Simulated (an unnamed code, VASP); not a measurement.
**One calculation of CsCu2, two programs**

```xyz
3
Lattice="0.0000 3.2636 3.2636 3.2636 0.0000 3.2636 3.2636 3.2636 0.0000" Properties=species:S:1:pos:R:3 pbc="T T T"
Cs    0.0000    0.0000    0.0000
Cu    1.6318    1.6318    1.6318
Cu    4.8953    4.8953    4.8953
```

Alike in both runs: task single point; functional PBE; k mesh 6 × 6 × 6; occupations gaussian, width 0.1 eV; no spin polarisation.

|  | VASP | unnamed code |
| --- | --- | --- |
| version | VASP 6.6.1 | unnamed code |
| potentials or method | VASP PAW PBE potentials, release 64 (Cs_sv, Cu) | scalar-relativistic, plane waves, PAW |
| plane-wave cutoff (eV) | 520 | 420 |
| valence electrons in the cell | 31 | 47 |

```tsv
	VASP	unnamed code	unnamed code less VASP
gap on the k mesh at the Fermi level (eV)	none	none	-
pressure (GPa)	11.3	10.7	-0.59
```

A gap of «none» marks a metal or a gap that the smearing closes. VASP's potentials hold 31 valence electrons a cell and the unnamed code's 47, so a difference there can come from the potentials and not from the codes.

Spin-orbit coupling is off throughout.

Run times:

- unnamed code: 1.9 s of wall time on 1 thread of an Arm Neoverse V2, started by `dft run input.yaml --threads 1 --pin off --max-ram 2560MiB --backend cpu --events-out ev --progress --plain --runs-dir out`.

Each run was timed once on a shared host, so it is rough. A time includes anything else that the run computed. The unnamed code was a development build. These times show the scale of the cost.
